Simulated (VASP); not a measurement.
## SrVO3: single point with PBE

SrVO3:

```
Sr V O
1.0
     3.88799    0.00000    0.00000
     0.00000    3.88799    0.00000
     0.00000    0.00000    3.88799
Sr V O
1 1 3
Cartesian
  0.0000 0.0000 0.0000
  1.9440 1.9440 1.9440
  1.9440 0.0000 1.9440
  0.0000 1.9440 1.9440
  1.9440 1.9440 0.0000
```

```yaml
Program: VASP 6.6.1
Task: single point
Functional: PBE
Potentials_or_basis: VASP PAW PBE potentials, release 64 (Sr_sv, V_sv, O)
Cutoff: 520 eV
k_mesh: 9 × 9 × 9
Occupations: fermi-dirac, width 0.1 eV
Spin: no spin polarisation
Dipole_correction: no
k_mesh_for_the_DOS: 14 × 14 × 14
Occupations_for_the_DOS: tetrahedron
Further_INCAR_settings: ALGO = Normal; EDIFF = 1e-06
```

```json
{"Valence electrons inside the program's atomic spheres": "Sr 8.00; V 11.50; O 5.03"}
```

Levels at points of the mesh, in eV from the Fermi level:
| k point | band 17 | band 18 | band 19 | band 20 | band 21 | band 22 | band 23 | band 24 |
| --- | --- | --- | --- | --- | --- | --- | --- | --- |
| (0.00, 0.00, 0.00) | -3.12 | -2.36 | -2.36 | -2.36 | -0.92 | -0.92 | -0.92 | 1.15 |
| (0.50, 0.00, 0.00) | -4.39 | -3.93 | -2.78 | -2.78 | -0.81 | 0.89 | 0.89 | 1.16 |
| (0.50, 0.50, 0.00) | -4.03 | -3.52 | -3.52 | -2.05 | 0.87 | 0.87 | 1.22 | 2.12 |
| (0.50, 0.50, 0.50) | -5.73 | -1.95 | -1.95 | -1.95 | 1.43 | 1.43 | 1.43 | 5.17 |

It took 2.4 min on 1 thread of Intel(R) Xeon(R) Platinum 8259CL CPU @ 2.50GHz (Skylake/Cascade Lake), with other jobs on the host, peak memory 0.3 GiB.

Caveat: an odd number of electrons without spin polarisation forces a metal; a magnetic or distorted state may lie lower; the run has no spin polarisation; semilocal functionals often make such compounds metallic where correlation or magnetic order opens a gap, which also shifts bond lengths.
